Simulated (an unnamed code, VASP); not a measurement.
One calculation of BSbH2, two programs

```
B Sb H
1.0
     3.73156    0.00000    0.00000
    -1.86578    3.23163    0.00000
     0.00000    0.00000   32.00000
B Sb H
1 1 2
Direct
  0.33333 0.66667 0.50959
  0.66667 0.33333 0.48974
  0.33333 0.66667 0.54732
  0.66667 0.33333 0.43617
```

Alike in both runs: functional PBE; dispersion D3(BJ); k mesh 6 × 6 × 1; occupations gaussian, width 0.1 eV; no spin polarisation.

The unnamed code relaxed the structure, and its values are those at the end. VASP's run is a single point on that final structure, the one shown.

|  | VASP | unnamed code |
| --- | --- | --- |
| version | VASP 6.6.1 | unnamed code |
| potentials or method | VASP PAW PBE potentials, release 64 (B, Sb, H), cutoff 420 eV | scalar-relativistic, plane waves, PAW |
| valence electrons in the cell | 10 | 20 |

|  | VASP | unnamed code | unnamed code less VASP |
| --- | --- | --- | --- |
| gap on the k mesh at the Fermi level (eV) | 2.69 | 2.68 | -0.008 |
| least direct gap on the mesh (eV) | 2.69 | 2.68 | -0.008 |
| rms of the force components (eV/Å) | 0.049 | 0.010 | -0.0383 |

VASP's potentials hold 10 valence electrons a cell and the unnamed code's 20, so a difference there can come from the potentials and not from the codes.

Neither program's run includes spin-orbit coupling.
